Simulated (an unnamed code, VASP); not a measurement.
## Ti in VASP and in the unnamed code

```
Ti
1.0
     4.53746    0.00000    0.00000
    -2.26873    3.92955    0.00000
     0.00000    0.00000    2.55337
Ti
3
Direct
  0.00000 0.00000 0.00000
  0.33333 0.66667 0.50000
  0.66667 0.33333 0.50000
```

Alike in both runs: task single point; functional PBE; k mesh 12 × 12 × 14; occupations gaussian, width 0.1 eV; no spin polarisation.

|  | VASP | unnamed code |
| --- | --- | --- |
| version | VASP 6.6.1 | unnamed code |
| potentials or method | VASP PAW PBE potentials, release 64 (Ti_sv) | scalar-relativistic, plane waves, PAW |
| plane-wave cutoff (eV) | 550 | 420 |
| valence electrons in the cell | 36 | 36 |

The unnamed code gave:

```
gap on the k mesh at the Fermi level (eV)                     : none
pressure (GPa)                                                : 17.8
traceless stress, the component that is largest in VASP (GPa) : 12.61
```

Task: Estimate VASP's values.

Result: gap on the k mesh at the Fermi level (eV): none; pressure (GPa): 17.4; traceless stress, the component that is largest in VASP (GPa): 12.60.

A gap of «none» marks a metal or a gap that the smearing closes. With one functional, cell and mesh, what is left measures potentials, basis and numerics.

Cost of the runs:

|  | VASP | unnamed code |
| --- | --- | --- |
| wall time | not given | 18 s |
| run on | 4 cores (one MPI rank each) | 1 thread |
| processor | Intel Xeon Platinum 8375C (Ice Lake) | Arm Neoverse N1 |
| launch command | `mpirun -np 4 vasp_std > vasp.out` | `dft run input.yaml --threads 1 --pin off --max-ram 1331MiB --backend cpu --events-out ev --progress --plain --runs-dir out` |

Each run was timed once on a host shared with other jobs, which can slow it. A time includes anything else that the run computed. The unnamed code was a development build.
